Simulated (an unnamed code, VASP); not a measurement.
# One calculation of C, two programs

```xyz
2
Lattice="2.1302 0.0000 0.0000 -1.0651 1.8448 0.0000 0.0000 0.0000 3.5415" Properties=species:S:1:pos:R:3 pbc="T T T"
C     0.0000    1.2299    0.8854
C     1.0651    0.6149    2.6561
```

Alike in both runs: task single point; functional PBE; k mesh 17 × 17 × 9; occupations fermi-dirac, width 0.03 eV; no spin polarisation.

|  | VASP | unnamed code |
| --- | --- | --- |
| version | VASP 6.6.1 | unnamed code |
| potentials or method | VASP PAW PBE potentials, release 64 (C), cutoff 600 eV | all-electron LAPW, non-relativistic |

|  | VASP | unnamed code | unnamed code less VASP |
| --- | --- | --- | --- |
| pressure (GPa) | -0.1 | -0.1 | +0.03 |
| traceless stress, the component that is largest in VASP (GPa) | 0.03 | 0.06 | +0.037 |

The unnamed code ran all-electron here, and VASP with PAW potentials.

Time and hardware:

- unnamed code: 6 s of wall time on 1 thread of an Arm Neoverse V2, started by `dft run input.yaml --threads 1 --pin off --max-ram 2048MiB --backend cpu --events-out ev --progress --plain --runs-dir out`.

Each run was timed once on a host shared with other jobs, which can slow it. A run may also have computed things that aren't shown. The unnamed code was a development build. These times show the scale of the cost.
